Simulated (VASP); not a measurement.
Here is a VASP 6.6.1 calculation.

Contents of INCAR:

```
PREC = Accurate ; ENCUT = 600
EDIFF = 1E-6 ; ISMEAR = 0
SIGMA = 0.1 ; LREAL = False
LASPH = True ; NELM = 200
ALGO = Normal ; ISIF = 2
LWAVE = False ; LCHARG = True
ISPIN = 2 ; MAGMOM = 0 1
LORBIT = 11 ; GGA = PE
LELF = True ; LVHAR = True
NBANDS = 14 ; GGA_COMPAT = False
```

The input KPOINTS:

```
Automatic mesh
0
Gamma
  6 6 6
```

Contents of POSCAR:

```
AlC
1.0
    0.0000000000      2.3303897941      2.3303897941
    2.3303897941      0.0000000000      2.3303897941
    2.3303897941      2.3303897941      0.0000000000
Al C
1 1
Direct
    0.0000000000      0.0000000000      0.0000000000
    0.7500000000      0.7500000000      0.7500000000
```

Potentials or basis: VASP PAW PBE potentials, release 64 (Al, C).

The run is started by

```sh
$ cat potpaw_PBE.64/Al/POTCAR potpaw_PBE.64/C/POTCAR > POTCAR
$ mpirun -np 1 vasp_std > vasp.out
```

(1) What does it give for the pressure?

(2) Estimate the net moment.

(3) What does it give for the site moments?

Answers

(1) -0.4 GPa.

(2) 0.14 μB per cell.

(3) Al +0.01; C +0.07 μB.

Caveat: the k points lie up to 0.39 Å⁻¹ apart; a moment this small can come from the mesh or the smearing.

The PBE single point behind this (2 atoms in its input) took 20 s of wall time on one MPI rank of Intel Xeon 8481C. The host was shared with other jobs.
